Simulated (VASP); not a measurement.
# Ba (Im-3m) in VASP: a series of runs

Runs on Ba. Level: BLYP. Tasks: single point.

All numbers are computed with VASP 6.6.1; they aren't measurements. Logs are shortened: lines on timing, memory, paths and dates and some standing lists are left out, and cuts for length are marked.

## Step 1: The cell of the first run

Symmetry: Im-3m, No. 229, cubic system. Conventional cell: a = 5.034 Å, b = 5.034 Å, c = 5.034 Å, α = 90.00°, β = 90.00°, γ = 90.00°. Ba (site symmetry m-3m) has 14 Ba at 4.36 to 5.03 Å within 5.7 Å.

## Step 2: Single point, BLYP (63.78 Å³/atom)

Contents of INCAR:

```
PREC = Accurate
ENCUT = 520
EDIFF = 1E-7
ISMEAR = -1
SIGMA = 0.1
LREAL = F
LASPH = T
NELM = 60
ALGO = Normal
ISIF = 2
LWAVE = F
LCHARG = T
GGA = B5
ALDAX = 1.0
AGGAX = 1.0
AGGAC = 1.0
ALDAC = 0.0
LELF = T
LVHAR = T
NBANDS = 11
```

Contents of KPOINTS:

```
Automatic mesh
0
Gamma
  14 14 14
```

Contents of POSCAR:

```
Ba
1.0
   -2.5169543009      2.5169543009      2.5169543009
    2.5169543009     -2.5169543009      2.5169543009
    2.5169543009      2.5169543009     -2.5169543009
Ba
1
Direct
    0.0000000000      0.0000000000      0.0000000000
```

Potentials or basis: VASP PAW PBE potentials, release 64 (Ba_sv).

On the command line:

```sh
$ cat potpaw_PBE.64/Ba_sv/POTCAR > POTCAR
$ mpirun -np 1 vasp_std > vasp.out
```

OUTCAR:

```text
PREC = Accurate
   ENCUT = 520
   EDIFF = 1E-7
   ISMEAR = -1
   LREAL = F
   LASPH = T
   NELM = 60
   ISIF = 2
   GGA = B5

 ion  position               nearest neighbor table
   1  0.000  0.000  0.000-

  LATTYP: Found a body centered cubic cell.
 ALAT       =     5.0339086018

  Lattice vectors:

 A1 = (  -2.5169543009,   2.5169543009,   2.5169543009)
 A2 = (   2.5169543009,  -2.5169543009,   2.5169543009)
 A3 = (   2.5169543009,   2.5169543009,  -2.5169543009)

Analysis of symmetry for initial positions (statically):
=====================================================================
 Subroutine PRICEL returns:
 Original cell was already a primitive cell.

 Routine SETGRP: Setting up the symmetry group for a
 body centered cubic supercell.

 Subroutine GETGRP returns: Found 48 space group operations
 (whereof 48 operations were pure point group operations)
 out of a pool of 48 trial point group operations.

The static configuration has the point symmetry O_h .

Analysis of symmetry for dynamics (positions and initial velocities):
=====================================================================
 Subroutine PRICEL returns:
 Original cell was already a primitive cell.

 Routine SETGRP: Setting up the symmetry group for a
 body centered cubic supercell.

 Subroutine GETGRP returns: Found 48 space group operations
 (whereof 48 operations were pure point group operations)
 out of a pool of 48 trial point group operations.

The dynamic configuration has the point symmetry O_h .

 Subroutine INISYM returns: Found 48 space group operations
 (whereof 48 operations are pure point group operations),
 and found     1 'primitive' translations

----------------------------------------------------------------------------------------

                                     Primitive cell

  volume of cell :      63.7802

  direct lattice vectors                    reciprocal lattice vectors
    -2.516954301  2.516954301  2.516954301     0.000000000  0.198652792  0.198652792
     2.516954301 -2.516954301  2.516954301     0.198652792  0.000000000  0.198652792
     2.516954301  2.516954301 -2.516954301     0.198652792  0.198652792  0.000000000

  length of vectors
     4.359492729  4.359492729  4.359492729     0.280937473  0.280937473  0.280937473

  position of ions in fractional coordinates (direct lattice)
     0.000000000  0.000000000  0.000000000

  ion indices of the primitive-cell ions
   primitive index   ion index
                 1           1

----------------------------------------------------------------------------------------

 KPOINTS: Automatic mesh

Automatic generation of k-mesh.
 Grid dimensions read from file:
 generate k-points for:   14   14   14

 Generating k-lattice:

  Cartesian coordinates                     Fractional coordinates (reciprocal lattice)
     0.000000000  0.014189485  0.014189485     0.071428571  0.000000000  0.000000000
     0.014189485  0.000000000  0.014189485     0.000000000  0.071428571  0.000000000
     0.014189485  0.014189485  0.000000000     0.000000000  0.000000000  0.071428571

  Length of vectors
     0.020066962  0.020066962  0.020066962

  Shift w.r.t. Gamma in fractional coordinates (k-lattice)
     0.000000000  0.000000000  0.000000000

 Subroutine IBZKPT returns following result:
 ===========================================

 Found    104 irreducible k-points:

 Following reciprocal coordinates:
            Coordinates               Weight
  0.000000  0.000000  0.000000      1.000000
  0.071429  0.000000  0.000000     12.000000
  0.142857  0.000000  0.000000     12.000000
  0.214286  0.000000  0.000000     12.000000
  0.285714  0.000000  0.000000     12.000000
  0.357143  0.000000  0.000000     12.000000
[... 16 lines left out ...]
  0.285714  0.285714  0.000000     24.000000
  0.357143  0.285714  0.000000     24.000000
 [... further k-points ...]
   k-points           NKPTS =    104   k-points in BZ     NKDIM =    104   number of bands    NBANDS=     11
   number of dos      NEDOS =    301   number of ions     NIONS =      1
   total plane-waves  NPLWV =  32768
   dimension x,y,z NGX =    32 NGY =   32 NGZ =   32
   dimension x,y,z NGXF=    64 NGYF=   64 NGZF=   64
   ions per type =               1
   NGX,Y,Z   is equivalent  to a cutoff of  12.20, 12.20, 12.20 a.u.
   NGXF,Y,Z  is equivalent  to a cutoff of  24.41, 24.41, 24.41 a.u.
 SYSTEM =  unknown system
   PREC   = accura    normal or accurate (medium, high low for compatibility)
   ISTART =      0    job   : 0-new  1-cont  2-samecut
   ICHARG =      2    charge: 1-file 2-atom 10-const
   ISPIN  =      1    spin polarized calculation?
   LNONCOLLINEAR =      F non collinear calculations
   LSORBIT =      F    spin-orbit coupling
   LASPH  =      T    aspherical Exc in radial PAW
   ENCUT  =  520.0 eV  38.22 Ry    6.18 a.u.   8.11  8.11  8.11*2*pi/ulx,y,z
   NELM   =     60;   NELMIN=  2; NELMDL= -5     # of ELM steps
   EDIFF  = 0.1E-06   stopping-criterion for ELM
   LREAL  =      F    real-space projection
   EDIFFG = 0.1E-05   stopping-criterion for IOM
   NSW    =      0    number of steps for IOM
   IBRION =     -1    ionic relax: 0-MD 1-quasi-New 2-CG
   NFREE  =      0    steps in history (QN), initial steepest desc. (CG)
   ISIF   =      2    stress and relaxation
   ISYM   =      2    0-nonsym 1-usesym 2-fastsym
   POTIM  = 0.5000    time-step for ionic-motion
   TEBEG  =    0.0;   TEEND  =   0.0 temperature during run
   PSTRESS=    0.0 pullay stress
   NELECT =      10.0000    total number of electrons
   NUPDOWN=      -1.0000    fix difference up-down
   EMIN   =  10.00;   EMAX   =-10.00  energy-range for DOS
   EFERMI =   0.00;   METHOD = LEGACY
   ISMEAR =    -1;   SIGMA  =   0.10  broadening in eV -4-tet -1-fermi 0-gaus
   EFERMI_NEDOS =   21; number of points for ismear=-14 and -15
   IALGO  =     38    algorithm
   IMIX   =      4    mixing-type and parameters
     AMIX     =   0.40;   BMIX     =  1.00
     AMIX_MAG =   1.60;   BMIX_MAG =  1.00
  volume/ion in A,a.u.               =      63.78       430.41
  Fermi-wavevector in a.u.,A,eV,Ry     =   0.882767  1.668188 10.602719  0.779278
  Thomas-Fermi vector in A             =   2.003443
   LORBIT       =      0    0 simple, 1 ext, 2 COOP (PROOUT), +10 PAW based schemes
   GGA     = B5    functional components
   LHFCALC =     F    Hartree Fock is set to
   AEXX    =    0.0000 exact exchange contribution
   IVDW    =     0    specifies the selected vdW correction
   LEPSILON=     F    determine dielectric tensor
   LRPA    =     F    only Hartree local field effects (RPA)
 non-spin polarized calculation
  energy-cutoff  :      520.00
  volume of cell :       63.78
 maximum number of plane-waves:      1737
   NGX = 17   NGY = 17   NGZ = 17

 number of electron      10.0000001 magnetization

 Free energy of the ion-electron system (eV)
  ---------------------------------------------------
  ext. energy  EPLUGINS =         0.00000000
  ---------------------------------------------------
  free energy    TOTEN  =        -1.26157384 eV

  energy without entropy =       -1.21607969  energy(sigma->0) =       -1.23882677

 E-fermi :   2.1000     XC(G=0):  -6.8920

 val. band max:        2.0907159074   @ k =   0.2143   0.2143   0.1429
 cond. band min:       2.1033866983   @ k =  -0.3571   0.5000   0.2143
 fundamental gap:      0.0126707909
 Fermi energy:         2.0999701592

 k-point     1 :       0.0000    0.0000    0.0000
  band No.  band energies     occupation
      1     -26.8808      2.00000
      2     -11.8952      2.00000
      3     -11.8952      2.00000
      4     -11.8952      2.00000
      5      -0.5844      2.00000
      6       3.7841      0.00000
      7       3.7841      0.00000
      8       3.7841      0.00000
      9       5.1166      0.00000
     10       5.1166      0.00000
     11       9.1082      0.00000

 k-point     2 :       0.0714    0.0000    0.0000
  band No.  band energies     occupation
      1     -26.8788      2.00000
      2     -11.9185      2.00000
      3     -11.9024      2.00000
      4     -11.8953      2.00000
      5      -0.4893      2.00000
      6       3.7106      0.00000
      7       3.7509      0.00000
      8       3.8793      0.00000
      9       4.9959      0.00000
     10       5.1135      0.00000
     11       9.2110      0.00000

 k-point     3 :       0.1429    0.0000    0.0000
  band No.  band energies     occupation
      1     -26.8731      2.00000
      2     -11.9828      2.00000
      3     -11.9225      2.00000
      4     -11.8957      2.00000
      5      -0.2174      2.00000
      6       3.5220      0.00000
      7       3.6027      0.00000
      8       4.1614      0.00000
      9       4.8289      0.00000
     10       5.1171      0.00000
     11       9.4457      0.00000

 k-point     4 :       0.2143    0.0000    0.0000
  band No.  band energies     occupation
      1     -26.8649      2.00000
      2     -12.0734      2.00000
      3     -11.9513      2.00000
      4     -11.8962      2.00000
      5       0.1872      2.00000
      6       3.2838      0.00001
      7       3.3321      0.00001
      8       4.6187      0.00000
      9       4.8345      0.00000
     10       5.1546      0.00000
     11       9.5034      0.00000
[... 239 lines left out ...]
 k-point    22 :       0.3571    0.2143    0.0000
  band No.  band energies     occupation
      1     -26.8366      2.00000
      2     -12.2723      2.00000
      3     -12.1052      2.00000
      4     -11.9423      2.00000
      5       1.7759      1.92464
      6       2.6558      0.00768
      7       2.9403      0.00045
      8       5.0271      0.00000
      9       5.6255      0.00000
     10       7.2303      0.00000
     11       7.5777      0.00000

 k-point    23 :       0.2857    0.2857    0.0000
  band No.  band energies     occupation
      1     -26.8361      2.00000
      2     -12.2483      2.00000
      3     -12.1315      2.00000
      4     -11.9478      2.00000
      5       1.9698      1.57229
      6       2.5333      0.02591
      7       2.8589      0.00101
      8       5.1560      0.00000
      9       5.4828      0.00000
     10       7.0906      0.00000
     11       7.6982      0.00000

 k-point    24 :       0.3571    0.2857    0.0000
  band No.  band energies     occupation
      1     -26.8348      2.00000
      2     -12.2314      2.00000
      3     -12.1642      2.00000
      4     -11.9501      2.00000
      5       2.0859      1.07018
      6       2.6041      0.01284
      7       2.7393      0.00334
      8       5.2505      0.00000
      9       5.5281      0.00000
     10       6.7351      0.00000
     11       8.1370      0.00000

 [... further k-points ...]

------------------------ aborting loop because EDIFF is reached ----------------------------------------

  FORCE on cell =-STRESS in cart. coord.  units (eV):
  Direction    XX          YY          ZZ          XY          YZ          ZX
  --------------------------------------------------------------------------------------
  -------------------------------------------------------------------------------------
  Total        0.1725939      0.1725939      0.1725939      0.0000000      0.0000000      0.0000000
  in kB        4.3356075      4.3356075      4.3356075      0.0000000      0.0000000      0.0000000
  external PRESSURE =       4.3356075 kB  Pullay stress =       0.0000000 kB

 VOLUME and BASIS-vectors are now :
 -----------------------------------------------------------------------------
  energy-cutoff  :      520.00
  volume of cell :       63.78
      direct lattice vectors                 reciprocal lattice vectors
    -2.516954301  2.516954301  2.516954301     0.000000000  0.198652792  0.198652792
     2.516954301 -2.516954301  2.516954301     0.198652792  0.000000000  0.198652792
     2.516954301  2.516954301 -2.516954301     0.198652792  0.198652792  0.000000000

 POSITION                                       TOTAL-FORCE (eV/Angst)
 -----------------------------------------------------------------------------------
      0.00000      0.00000      0.00000        -0.000000      0.000000      0.000000
 -----------------------------------------------------------------------------------
    total drift:                               -0.000000      0.000000     -0.000000

  FREE ENERGIE OF THE ION-ELECTRON SYSTEM (eV)
  ---------------------------------------------------
  free  energy   TOTEN  =        -1.2615738443 eV

  energy  without entropy=       -1.2160796859  energy(sigma->0) =       -1.23882677
```

It took 22 s on 1 thread of Intel Xeon 8481C, shared host; peak memory 0.22 GiB.

What came out:

| Property | Result |
| --- | --- |
| Free energy | -1.2616 eV |
| Pressure | 0.4 GPa |
| Band gap on the k mesh | zero (bands 5 and 6 overlap by 0.99 eV) |

Caveat: the PAW data sets were made with another functional, which shifts forces and pressure a little; spin-orbit coupling is left out, which moves the levels of the heavy elements.

(Continued in part 2 of 2.)

The gap in the log of VASP goes by the Fermi energy; the results here count the filled bands.